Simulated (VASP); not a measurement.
# SbPd3 (P1) in VASP: further runs

The runs below take SbPd3 through single point, with LDA.

Program: VASP 6.6.1. These are calculated values, not measurements. Logs are shortened: lines on timing, memory, paths and dates and some standing lists are left out, and cuts for length are marked.

## (1) The cell of the first run

The typed cell holds 4 atoms: a = 4.542 Å, b = 4.582 Å, c = 4.383 Å, α = 60.33°, β = 62.18°, γ = 58.03°.

## (2) Single point, LDA

The input, INCAR:

```
ALGO = Normal
EDIFF = 1E-6
ENCUT = 520
GGA = CA
ISIF = 2
ISMEAR = -1
LASPH = True
LCHARG = True
LELF = True
LREAL = False
LVHAR = True
LWAVE = False
NBANDS = 26
NELM = 80
PREC = Accurate
SIGMA = 0.1
```

The input, KPOINTS:

```
k-points
0
Gamma
  4 4 4
```

The input, POSCAR:

```
SbPd3
1.0
   -0.0252000000      3.0739100000      3.3442500000
    3.1556400000     -0.0028600000      3.3219100000
    3.1509600000      3.0468900000      0.0018200000
Sb Pd
1 3
Direct
    0.4995600000      0.4978600000      0.5025400000
    0.7479700000      0.7499100000      0.7455200000
    0.2459100000      0.2551300000      0.2491000000
    0.9976200000      0.0051100000      0.9980000000
```

Potentials or basis: VASP PAW LDA potentials, release 64 (Sb, Pd).

On the command line:

```sh
$ cat potpaw_LDA.64/Sb/POTCAR potpaw_LDA.64/Pd/POTCAR > POTCAR
$ mpirun -np 1 vasp_std > vasp.out
```

OUTCAR:

```text
EDIFF = 1E-6
   ENCUT = 520
   GGA = CA
   ISIF = 2
   ISMEAR = -1
   LASPH = True
   LREAL = False
   NELM = 80
   PREC = Accurate

 ion  position               nearest neighbor table
   1  0.500  0.498  0.503-   2 2.73   3 2.74   2 2.75   3 2.75   3 2.77   2 2.78   3 2.78   2 2.79
                             4 3.04   4 3.08   4 3.16   4 3.17   4 3.31   4 3.35
   2  0.748  0.750  0.746-   1 2.73   4 2.74   4 2.74   1 2.75   1 2.78   4 2.78   4 2.78   1 2.79
                             3 3.06   3 3.07   3 3.14   3 3.19   3 3.32   3 3.34
   3  0.246  0.255  0.249-   1 2.74   4 2.75   4 2.75   1 2.75   4 2.76   1 2.77   1 2.78   4 2.79
                             2 3.06   2 3.07   2 3.14   2 3.19   2 3.32   2 3.34
   4  0.998  0.005  0.998-   2 2.74   2 2.74   3 2.75   3 2.75   3 2.76   2 2.78   2 2.78   3 2.79
                             1 3.04   1 3.08   1 3.16   1 3.17   1 3.31   1 3.35

  LATTYP: Found a triclinic cell.
 ALAT       =     4.4254667340
 B/A-ratio  =     1.4307877864
 C/A-ratio  =     1.0186980026
 COS(alpha) =     0.0018437569
 COS(beta)  =     0.4673508814
 COS(gamma) =     0.7220434870

  Lattice vectors:

 A1 = (   3.1808400000,  -3.0767700000,  -0.0223400000)
 A2 = (   6.3318000000,  -0.0298800000,  -0.0205200000)
 A3 = (   0.0046800000,  -3.0497500000,   3.3200900000)

Analysis of symmetry for initial positions (statically):
=====================================================================
 Subroutine PRICEL returns:
 Original cell was already a primitive cell.

 Routine SETGRP: Setting up the symmetry group for a
 triclinic supercell.

 Subroutine GETGRP returns: Found  1 space group operations
 (whereof  1 operations were pure point group operations)
 out of a pool of  2 trial point group operations.

The static configuration has the point symmetry C_1 .

Analysis of symmetry for dynamics (positions and initial velocities):
=====================================================================
 Subroutine PRICEL returns:
 Original cell was already a primitive cell.

 Routine SETGRP: Setting up the symmetry group for a
 triclinic supercell.

 Subroutine GETGRP returns: Found  1 space group operations
 (whereof  1 operations were pure point group operations)
 out of a pool of  2 trial point group operations.

The dynamic configuration has the point symmetry C_1 .

 Subroutine INISYM returns: Found  1 space group operations
 (whereof  1 operations are pure point group operations),
 and found     1 'primitive' translations

----------------------------------------------------------------------------------------

                                     Primitive cell

  volume of cell :      64.5974

  direct lattice vectors                    reciprocal lattice vectors
    -0.025200000  3.073910000  3.344250000    -0.156685910  0.161948704  0.148982814
     3.155640000 -0.002860000  3.321910000     0.157652943 -0.163128033  0.151129176
     3.150960000  3.046890000  0.001820000     0.158223393  0.164665516 -0.150162143

  length of vectors
     4.542418496  4.581829115  4.383159922     0.270136513  0.272589863  0.273309428

  position of ions in fractional coordinates (direct lattice)
     0.499560000  0.497860000  0.502540000
     0.747970000  0.749910000  0.745520000
     0.245910000  0.255130000  0.249100000
     0.997620000  0.005110000  0.998000000

  ion indices of the primitive-cell ions
   primitive index   ion index
                 1           1
                 2           2
                 3           3
                 4           4

----------------------------------------------------------------------------------------

 KPOINTS: k-points

Automatic generation of k-mesh.
 Grid dimensions read from file:
 generate k-points for:    4    4    4

 Generating k-lattice:

  Cartesian coordinates                     Fractional coordinates (reciprocal lattice)
    -0.039171478  0.040487176  0.037245703     0.250000000 -0.000000000  0.000000000
     0.039413236 -0.040782008  0.037782294     0.000000000  0.250000000 -0.000000000
     0.039555848  0.041166379 -0.037540536     0.000000000  0.000000000  0.250000000

  Length of vectors
     0.067534128  0.068147466  0.068327357

  Shift w.r.t. Gamma in fractional coordinates (k-lattice)
     0.000000000  0.000000000  0.000000000

 Subroutine IBZKPT returns following result:
 ===========================================

 Found     36 irreducible k-points:

 Following reciprocal coordinates:
            Coordinates               Weight
  0.000000  0.000000  0.000000      1.000000
  0.250000  0.000000  0.000000      2.000000
  0.500000  0.000000  0.000000      1.000000
  0.000000  0.250000 -0.000000      2.000000
  0.250000  0.250000 -0.000000      2.000000
  0.500000  0.250000  0.000000      2.000000
[... 16 lines left out ...]
 -0.000000 -0.250000  0.250000      2.000000
  0.250000 -0.250000  0.250000      2.000000
 [... further k-points ...]
   k-points           NKPTS =     36   k-points in BZ     NKDIM =     36   number of bands    NBANDS=     26
   number of dos      NEDOS =    301   number of ions     NIONS =      4
   total plane-waves  NPLWV =  46656
   dimension x,y,z NGX =    36 NGY =   36 NGZ =   36
   dimension x,y,z NGXF=    72 NGYF=   72 NGZF=   72
   ions per type =               1   3
   NGX,Y,Z   is equivalent  to a cutoff of  13.18, 13.06, 13.65 a.u.
   NGXF,Y,Z  is equivalent  to a cutoff of  26.35, 26.12, 27.31 a.u.
 SYSTEM =  unknown system
   PREC   = accura    normal or accurate (medium, high low for compatibility)
   ISTART =      0    job   : 0-new  1-cont  2-samecut
   ICHARG =      2    charge: 1-file 2-atom 10-const
   ISPIN  =      1    spin polarized calculation?
   LNONCOLLINEAR =      F non collinear calculations
   LSORBIT =      F    spin-orbit coupling
   LASPH  =      T    aspherical Exc in radial PAW
   ENCUT  =  520.0 eV  38.22 Ry    6.18 a.u.   8.45  8.52  8.15*2*pi/ulx,y,z
   NELM   =     80;   NELMIN=  2; NELMDL= -5     # of ELM steps
   EDIFF  = 0.1E-05   stopping-criterion for ELM
   LREAL  =      F    real-space projection
   EDIFFG = 0.1E-04   stopping-criterion for IOM
   NSW    =      0    number of steps for IOM
   IBRION =     -1    ionic relax: 0-MD 1-quasi-New 2-CG
   NFREE  =      0    steps in history (QN), initial steepest desc. (CG)
   ISIF   =      2    stress and relaxation
   ISYM   =      2    0-nonsym 1-usesym 2-fastsym
   POTIM  = 0.5000    time-step for ionic-motion
   TEBEG  =    0.0;   TEEND  =   0.0 temperature during run
   PSTRESS=    0.0 pullay stress
   NELECT =      35.0000    total number of electrons
   NUPDOWN=      -1.0000    fix difference up-down
   EMIN   =  10.00;   EMAX   =-10.00  energy-range for DOS
   EFERMI =   0.00;   METHOD = LEGACY
   ISMEAR =    -1;   SIGMA  =   0.10  broadening in eV -4-tet -1-fermi 0-gaus
   EFERMI_NEDOS =   21; number of points for ismear=-14 and -15
   IALGO  =     38    algorithm
   IMIX   =      4    mixing-type and parameters
     AMIX     =   0.40;   BMIX     =  1.00
     AMIX_MAG =   1.60;   BMIX_MAG =  1.00
  volume/ion in A,a.u.               =      16.15       108.98
  Fermi-wavevector in a.u.,A,eV,Ry     =   1.334625  2.522075 24.235017  1.781223
  Thomas-Fermi vector in A             =   2.463392
   LORBIT       =      0    0 simple, 1 ext, 2 COOP (PROOUT), +10 PAW based schemes
   GGA     = CA    functional components
   LHFCALC =     F    Hartree Fock is set to
   AEXX    =    0.0000 exact exchange contribution
   IVDW    =     0    specifies the selected vdW correction
   LEPSILON=     F    determine dielectric tensor
   LRPA    =     F    only Hartree local field effects (RPA)
 non-spin polarized calculation
  energy-cutoff  :      520.00
  volume of cell :       64.60
 maximum number of plane-waves:      1763
 NGX is ok and might be reduce to    36
   NGX = 17   NGY = 17   NGZ = 17

 number of electron      35.0000000 magnetization

 Free energy of the ion-electron system (eV)
  ---------------------------------------------------
  ext. energy  EPLUGINS =         0.00000000
  ---------------------------------------------------
  free energy    TOTEN  =       -25.80152521 eV

  energy without entropy =      -25.72100080  energy(sigma->0) =      -25.76126301

 E-fermi :  10.8166     XC(G=0): -12.9038

 val. band max:       10.7875912287   @ k =   0.2500   0.0000   0.2500
 cond. band min:      10.8344537433   @ k =   0.2500   0.2500   0.5000
 fundamental gap:      0.0468625147
 Fermi energy:        10.8166364698

 k-point     1 :       0.0000    0.0000    0.0000
  band No.  band energies     occupation
      1      -0.9648      2.00000
      2       5.4213      2.00000
      3       5.4775      2.00000
      4       5.5178      2.00000
      5       5.8899      2.00000
      6       5.9743      2.00000
[... 18 lines left out ...]
     25      17.9564      0.00000
     26      18.2515      0.00000

 k-point     2 :       0.2500    0.0000    0.0000
  band No.  band energies     occupation
      1      -0.4625      2.00000
      2       4.8987      2.00000
      3       5.3765      2.00000
      4       5.4070      2.00000
      5       6.4752      2.00000
      6       6.4927      2.00000
[... 18 lines left out ...]
     25      18.9536      0.00000
     26      19.1853      0.00000

 k-point     3 :       0.5000    0.0000    0.0000
  band No.  band energies     occupation
      1       0.1959      2.00000
      2       4.1730      2.00000
      3       5.4748      2.00000
      4       5.5139      2.00000
      5       6.6767      2.00000
      6       6.7354      2.00000
[... 572 lines left out ...]
 k-point    23 :      -0.0000   -0.2500    0.2500
  band No.  band energies     occupation
      1       0.1093      2.00000
      2       4.6414      2.00000
      3       5.4254      2.00000
      4       5.6650      2.00000
      5       6.4044      2.00000
      6       6.7721      2.00000
[... 18 lines left out ...]
     25      20.5951      0.00000
     26      20.7054      0.00000

 k-point    24 :       0.2500   -0.2500    0.2500
  band No.  band energies     occupation
      1       0.2994      2.00000
      2       4.4822      2.00000
      3       5.4951      2.00000
      4       5.9505      2.00000
      5       6.5396      2.00000
      6       6.7795      2.00000
[... 18 lines left out ...]
     25      20.9187      0.00000
     26      21.4065      0.00000

 [... further k-points ...]

------------------------ aborting loop because EDIFF is reached ----------------------------------------

  FORCE on cell =-STRESS in cart. coord.  units (eV):
  Direction    XX          YY          ZZ          XY          YZ          ZX
  --------------------------------------------------------------------------------------
  -------------------------------------------------------------------------------------
  Total       -1.9640168     -2.3026464     -2.3819505      0.1928878     -0.2215704      0.1541579
  in kB      -48.7125505    -57.1114139    -59.0783553      4.7841021     -5.4955036      3.8235024
  external PRESSURE =     -54.9674399 kB  Pullay stress =       0.0000000 kB

 VOLUME and BASIS-vectors are now :
 -----------------------------------------------------------------------------
  energy-cutoff  :      520.00
  volume of cell :       64.60
      direct lattice vectors                 reciprocal lattice vectors
    -0.025200000  3.073910000  3.344250000    -0.156685910  0.161948704  0.148982814
     3.155640000 -0.002860000  3.321910000     0.157652943 -0.163128033  0.151129176
     3.150960000  3.046890000  0.001820000     0.158223393  0.164665516 -0.150162143

 POSITION                                       TOTAL-FORCE (eV/Angst)
 -----------------------------------------------------------------------------------
      3.14196      3.06536      3.32541        -0.014407     -0.105561      0.029180
      4.69670      4.56857      4.99389         0.131484      0.066036      0.034249
      1.58381      1.51416      1.67036        -0.046181      0.051217      0.011720
      3.13564      6.10738      3.35508        -0.070896     -0.011692     -0.075150
 -----------------------------------------------------------------------------------
    total drift:                                0.000098     -0.000139      0.000018

  FREE ENERGIE OF THE ION-ELECTRON SYSTEM (eV)
  ---------------------------------------------------
  free  energy   TOTEN  =       -25.8015252139 eV

  energy  without entropy=      -25.7210007983  energy(sigma->0) =      -25.76126301
```

Wall time 1.8 min (1 thread of AMD EPYC 7R43 (Zen 3), shared host); peak memory 0.16 GiB.

Results:

| Item | Value |
| --- | --- |
| Free energy | -25.8015 eV |
| Pressure | -5.5 GPa |
| Largest force | 0.151 eV/Å |
| Band gap on the k mesh | zero (an odd number of electrons rules out a gap without spin polarisation) |

Forces on the atoms (eV/Å):
```
Sb  -0.014 -0.106  0.029
Pd   0.131  0.066  0.034
Pd  -0.046  0.051  0.012
Pd  -0.071 -0.012 -0.075
```

Levels at points of the mesh, in eV from the Fermi level:
```csv
k point,band 13,band 14,band 15,band 16,band 17,band 18,band 19,band 20,band 21,band 22
"(0.00, 0.00, 0.00)",-1.62,-1.53,-1.30,-1.23,-0.05,1.88,2.38,2.55,5.23,5.39
"(0.50, 0.00, 0.00)",-1.71,-1.65,-1.48,-1.29,-1.05,1.46,2.34,2.61,4.13,4.70
"(0.00, 0.50, 0.00)",-1.69,-1.62,-1.50,-1.28,-1.03,1.35,2.24,2.62,4.03,4.64
"(0.50, 0.50, 0.00)",-1.86,-1.70,-1.49,-1.48,-1.26,-1.01,-0.93,2.58,4.46,7.98
"(0.00, 0.00, 0.50)",-1.69,-1.64,-1.52,-1.24,-1.06,1.39,2.29,2.58,4.03,4.55
"(0.50, 0.00, 0.50)",-2.20,-2.01,-1.74,-1.55,-1.21,-1.10,-0.56,2.03,3.66,8.83
"(0.00, 0.50, 0.50)",-2.00,-1.92,-1.72,-1.31,-1.19,-1.00,-0.91,2.24,4.02,8.53
"(0.50, 0.50, 0.50)",-1.72,-1.69,-1.50,-1.27,-1.10,1.41,2.28,2.53,4.07,4.61
```

Caveat: the k points lie up to 0.43 Å⁻¹ apart, too coarse for converged energies and pressures of a metal; spin-orbit coupling is left out, which moves the levels of the heavy elements.

## (3) Single point, LDA

The input, INCAR:

```
SYSTEM = SbPd3
PREC     = Accurate       ! precision mode
ENCUT    = 520            ! plane-wave cutoff, eV
EDIFF    = 1E-6           ! SCF threshold, eV
ISMEAR   = -1             ! smearing method
SIGMA    = 0.1            ! smearing width, eV
LREAL    = .FALSE.        ! projectors in reciprocal space
LASPH    = .TRUE.         ! aspherical terms in the spheres
NELM     = 100            ! most SCF steps
ALGO     = Normal         ! electronic algorithm
ISIF     = 2              ! what is computed and relaxed
LWAVE    = .FALSE.        ! write WAVECAR
LCHARG   = .FALSE.        ! write CHGCAR
GGA      = CA             ! functional
NBANDS   = 26             ! bands
```

The input, KPOINTS:

```
regular mesh
0
G
  4 4 4
  0 0 0
```

Edit POSCAR of step 2 so:

```diff
@@ -9,3 +9,3 @@
     0.4995600000      0.4978600000      0.5025400000
-    0.7479700000      0.7499100000      0.7455200000
+    0.7487797435      0.7490943598      0.7463433276
     0.2459100000      0.2551300000      0.2491000000
```

Potentials or basis: VASP PAW LDA potentials, release 64 (Sb, Pd).

On the command line:

```sh
$ cat potpaw_LDA.64/Sb/POTCAR potpaw_LDA.64/Pd/POTCAR > POTCAR
$ mpirun -np 1 vasp_std > vasp.out
```

Run time: 67 s. Hardware: 1 thread of AMD EPYC 7R43 (Zen 3), shared host; peak memory 0.17 GiB.

Results (log left out):

```
Free energy            : -25.8018 eV
Pressure               : -5.5 GPa
Largest force          : 0.141 eV/Å
Band gap on the k mesh : zero (an odd number of electrons rules out a gap without spin polarisation)
```

Forces on the atoms (eV/Å):
```
Sb  -0.014 -0.095  0.030
Pd   0.131  0.037  0.036
Pd  -0.046  0.055  0.012
Pd  -0.071  0.003 -0.077
```

Stress tensor (GPa, compression positive):
```
-4.88  0.47  0.40
 0.47 -5.71 -0.55
 0.40 -0.55 -5.91
```

Levels at points of the mesh, in eV from the Fermi level:
```
           k point  band 14  band 15  band 16  band 17  band 18  band 19  band 20  band 21
(0.00, 0.00, 0.00)    -1.53    -1.30    -1.23    -0.05     1.88     2.38     2.55     5.23
(0.50, 0.00, 0.00)    -1.65    -1.48    -1.29    -1.06     1.46     2.34     2.61     4.13
(0.00, 0.50, 0.00)    -1.62    -1.50    -1.27    -1.02     1.35     2.24     2.63     4.03
(0.50, 0.50, 0.00)    -1.70    -1.49    -1.48    -1.26    -1.01    -0.93     2.58     4.46
(0.00, 0.00, 0.50)    -1.64    -1.52    -1.24    -1.06     1.39     2.29     2.58     4.03
(0.50, 0.00, 0.50)    -2.01    -1.74    -1.55    -1.21    -1.10    -0.56     2.03     3.66
(0.00, 0.50, 0.50)    -1.92    -1.72    -1.31    -1.19    -1.00    -0.92     2.24     4.02
(0.50, 0.50, 0.50)    -1.69    -1.50    -1.27    -1.10     1.41     2.28     2.53     4.07
```

Caveat: the k points lie up to 0.43 Å⁻¹ apart, too coarse for converged energies and pressures of a metal; spin-orbit coupling is left out, which moves the levels of the heavy elements.

## (4) Single point, LDA

The input, INCAR:

```
PREC = Accurate
ENCUT = 520
EDIFF = 1E-7
ISMEAR = -1
SIGMA = 0.1
LREAL = F
LASPH = T
NELM = 80
ALGO = Normal
ISIF = 2
LWAVE = F
LCHARG = F
NBANDS = 26
```

The input, KPOINTS:

```
Automatic mesh
0
Gamma
  4 4 4
```

Edit POSCAR of step 3 so:

```diff
@@ -9,3 +9,3 @@
     0.4995600000      0.4978600000      0.5025400000
-    0.7487797435      0.7490943598      0.7463433276
+    0.7471602565      0.7507256402      0.7446966724
     0.2459100000      0.2551300000      0.2491000000
```

On the command line:

```sh
$ cat potpaw_LDA.64/Sb/POTCAR potpaw_LDA.64/Pd/POTCAR > POTCAR
$ mpirun -np 1 vasp_std > vasp.out
```

Run time: 70 s. Hardware: 1 thread of AMD EPYC 7R43 (Zen 3), shared host; peak memory 0.17 GiB.

Results (log left out):

| Item | Value |
| --- | --- |
| Free energy | -25.8011 eV |
| Pressure | -5.5 GPa |
| Largest force | 0.165 eV/Å |
| Band gap on the k mesh | zero (an odd number of electrons rules out a gap without spin polarisation) |

Forces in eV/Å, atoms in the order of the input:
```
Sb  -0.015 -0.116  0.029
Pd   0.132  0.095  0.033
Pd  -0.046  0.047  0.012
Pd  -0.071 -0.026 -0.073
```

Stress tensor (GPa, compression positive):
```
-4.86  0.48  0.37
 0.48 -5.71 -0.55
 0.37 -0.55 -5.90
```

Levels at points of the mesh, in eV from the Fermi level:
| k point | band 14 | band 15 | band 16 | band 17 | band 18 | band 19 | band 20 | band 21 |
| --- | --- | --- | --- | --- | --- | --- | --- | --- |
| (0.00, 0.00, 0.00) | -1.53 | -1.30 | -1.23 | -0.05 | 1.88 | 2.38 | 2.55 | 5.23 |
| (0.50, 0.00, 0.00) | -1.64 | -1.48 | -1.29 | -1.05 | 1.46 | 2.34 | 2.61 | 4.14 |
| (0.00, 0.50, 0.00) | -1.62 | -1.50 | -1.28 | -1.03 | 1.35 | 2.24 | 2.62 | 4.02 |
| (0.50, 0.50, 0.00) | -1.70 | -1.49 | -1.48 | -1.26 | -1.01 | -0.93 | 2.58 | 4.46 |
| (0.00, 0.00, 0.50) | -1.63 | -1.52 | -1.24 | -1.05 | 1.39 | 2.29 | 2.58 | 4.03 |
| (0.50, 0.00, 0.50) | -2.01 | -1.74 | -1.55 | -1.21 | -1.10 | -0.56 | 2.04 | 3.66 |
| (0.00, 0.50, 0.50) | -1.92 | -1.72 | -1.31 | -1.19 | -1.00 | -0.91 | 2.24 | 4.02 |
| (0.50, 0.50, 0.50) | -1.69 | -1.50 | -1.27 | -1.10 | 1.41 | 2.28 | 2.52 | 4.06 |

Caveat: the k points lie up to 0.43 Å⁻¹ apart, too coarse for converged energies and pressures of a metal; spin-orbit coupling is left out, which moves the levels of the heavy elements.
